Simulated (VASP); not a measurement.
Ca8O7 (a cell with a defect), 15 atoms in the cell. The cell holds a defect, 15 atoms: a = 6.832 Å, b = 6.832 Å, c = 6.832 Å, α = 60.00°, β = 60.00°, γ = 60.00°. 

```yaml
Program: VASP 6.6.1
Task: single point
Functional: PBE
Potentials_or_basis: VASP PAW PBE potentials, release 64 (Ca_sv, O)
Cutoff: 520 eV
k_mesh: 4 × 4 × 4
Occupations: gaussian, width 0.05 eV
Spin: no spin polarisation
Dipole_correction: no
Charge: 2
Further_INCAR_settings: LREAL = Auto; ALGO = Normal; EDIFF = 1e-07; NBANDS = 74; NELECT = 120.0
```

Potentials or basis: VASP PAW PBE potentials, release 64 (Ca_sv, O).

Command:

```sh
$ cat potpaw_PBE.64/Ca_sv/POTCAR potpaw_PBE.64/O/POTCAR > POTCAR
$ mpirun -np 1 vasp_std > vasp.out
```

Hardware: 1 thread of Intel Xeon 8259CL, with other jobs on the host.

Task: Estimate the wall time of this run.

Result: Wall time 21 min on 1 thread of Intel Xeon 8259CL (shared host), peak memory 0.5 GiB. Counts: scf iterations 19, k points 18.
